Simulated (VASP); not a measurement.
C: single point with PBE

C, a slab with vacuum:

```
CELL_PARAMETERS angstrom
2.48999 0.00000 0.00000
1.24499 2.15639 0.00000
0.00000 0.00000 26.78721
ATOMIC_POSITIONS crystal
C 0.00000 0.00000 0.43666
C 0.66667 0.66667 0.43668
C 0.66667 0.66667 0.56332
C 0.33333 0.33333 0.56334
```

```
Program             : VASP 6.6.1
Task                : single point
Functional          : PBE
Potentials or basis : VASP PAW PBE potentials, release 64 (C)
Cutoff              : 520 eV
k mesh              : 15 × 15 × 1
Occupations         : gaussian, width 0.05 eV
Spin                : no spin polarisation
```

```json
{
 "Largest force": "0.050 eV/Å",
 "Band gap on the k mesh": "zero (filled and empty bands touch)"
}
```

Forces on the atoms (eV/Å):
```
C    0.000  0.000 -0.050
C    0.000  0.000 -0.050
C    0.000  0.000  0.050
C    0.000  0.000  0.050
```

Levels at points of the mesh, in eV from the Fermi level:
| k point | band 4 | band 5 | band 6 | band 7 | band 8 | band 9 | band 10 | band 11 | band 12 | band 13 |
| --- | --- | --- | --- | --- | --- | --- | --- | --- | --- | --- |
| (0.00, 0.00, 0.00) | -6.94 | -3.04 | -3.04 | -3.03 | -3.03 | 3.52 | 3.88 | 4.41 | 4.90 | 5.33 |

Run time: 120 s on 1 thread of Intel(R) Xeon(R) Processor (Emerald Rapids), with other jobs on the host, peak memory 0.27 GiB.
